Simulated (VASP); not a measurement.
# Lu: single point with PBE

Crystal: Lu.

```
Lu
1.0
     3.13801    0.00000    0.00000
     0.00000    3.13801    0.00000
     0.00000    0.00000    3.13801
Lu
1
Direct
  0.00000 0.00000 0.00000
```

This isn't the form of Lu at room conditions, which is hcp.

```yaml
Program: VASP 6.6.1
Task: single point
Functional: PBE
Potentials_or_basis: VASP PAW PBE potentials, release 64 (Lu)
Cutoff: 520 eV
k_mesh: 13 × 13 × 13
Occupations: fermi-dirac, width 0.03 eV
Spin: no spin polarisation
```

The pressure is 2.2 GPa and the band gap on the k mesh is zero (an odd number of electrons rules out a gap without spin polarisation).

Levels at points of the mesh, in eV from the Fermi level:
```
           k point  band 10  band 11  band 12  band 13  band 14  band 15
(0.00, 0.00, 0.00)    -5.32    -5.32    -5.28    -0.48    -0.48     6.37
```

Wall time 11 s on 1 thread of Intel Xeon 8481C (shared host), peak memory 0.18 GiB.

Caveat: spin-orbit coupling is left out, which moves the levels of the heavy elements.
